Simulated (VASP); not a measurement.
Input of a VASP 6.6.1 run:

INCAR

```
PREC = Accurate ; ENCUT = 520
EDIFF = 1E-6 ; ISMEAR = 0
SIGMA = 0.15 ; LREAL = F
LASPH = T ; NELM = 100
ALGO = Normal ; ISIF = 2
LWAVE = F ; LCHARG = F
GGA = PE ; NBANDS = 32
```

KPOINTS

```
regular mesh
0
Gamma
  12 12 12
```

The input POSCAR:

```
Sn3Se
1.0
    0.0000000000      3.7279542406      4.0075508086
    3.7279542406      0.0000000000      4.0075508086
    3.7279542406      3.7279542406      0.0000000000
Sn Se
3 1
Direct
    0.2500000000      0.2500000000      0.2500000000
    0.7500000000      0.7500000000      0.7500000000
    0.5000000000      0.5000000000      0.5000000000
    0.0000000000      0.0000000000      0.0000000000
```

Potentials or basis: VASP PAW PBE potentials, release 64 (Sn_d, Se).

Launch:

```console
$ cat potpaw_PBE.64/Sn_d/POTCAR potpaw_PBE.64/Se/POTCAR > POTCAR
$ mpirun -np 1 vasp_std > vasp.out
```

**Question.** Estimate the pressure.

**Answer.** -2.9 GPa.

**Question.** Estimate the band gap on the k mesh.

**Answer.** Zero (bands 24 and 25 overlap by 1.96 eV).

Caveat: the cell differs from its parent crystal (strain +0.0750 x Voigt [0, 0, 1, 0, 0, 0]); spin-orbit coupling is left out, which moves the levels of the heavy elements.

The PBE single point behind this (4 atoms in its input) needed 20 min of wall time on one MPI rank of Intel Xeon 8259CL. The host was shared, so the time is rough.
